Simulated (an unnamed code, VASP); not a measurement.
One calculation of Si7Ge, two programs

```xyz
8
Lattice="5.4680 0.0000 0.0000 0.0000 5.4680 0.0000 0.0000 0.0000 5.4680" Properties=species:S:1:pos:R:3 pbc="T T T"
Si    1.3803    1.3803    1.6053
Si    0.0000    2.7340    2.9590
Si    2.7340    2.7340    0.2250
Si    2.7340    0.0000    2.9590
Si    4.0877    1.3803    4.3127
Si    4.0877    4.0877    1.6053
Si    1.3803    4.0877    4.3127
Ge    0.0000    0.0000    0.0000
```

Change from the starting cell: all Si atoms moved +0.225 Å, as atom 1 along Cartesian [0 0 1].

Alike in both runs: task single point; functional r2SCAN; k mesh 6 × 6 × 6; occupations gaussian, width 0.05 eV; no spin polarisation.

|  | VASP | unnamed code |
| --- | --- | --- |
| version | VASP 6.6.1 | unnamed code |
| potentials or method | VASP PAW PBE potentials, release 64 (Si, Ge_d) | scalar-relativistic, plane waves, PAW |
| plane-wave cutoff (eV) | 520 | 500 |
| valence electrons in the cell | 42 | 42 |

VASP gave:

| Quantity | Value |
| --- | --- |
| gap on the k mesh at the Fermi level (eV) | 0.36 |
| least direct gap on the mesh (eV) | 0.36 |
| pressure (GPa) | 0.3 |
| traceless stress, the component that is largest in VASP (GPa) | -2.20 |
| rms of the force components (eV/Å) | 0.738 |

Q: What did the unnamed code give for the same quantities?

A: gap on the k mesh at the Fermi level (eV): 0.35; least direct gap on the mesh (eV): 0.35; pressure (GPa): 0.5; traceless stress, the component that is largest in VASP (GPa): -2.21; rms of the force components (eV/Å): 0.736.

VASP's potentials were made for PBE, not for r2SCAN. Atom by atom the forces differ by 0.006 eV/Å (rms over components). With one functional, cell and mesh, what is left measures potentials, basis and numerics.

Run times:

- unnamed code: 20 s of wall time on 2 threads of a virtual AMD Turin (Zen 5), started by `dft run input.yaml --threads 2 --pin off --max-ram 5120MiB --backend cpu --events-out ev --progress --plain --runs-dir out`.

Each run was timed once on a shared host, so it is rough. A time includes anything else that the run computed. The unnamed code was a development build.
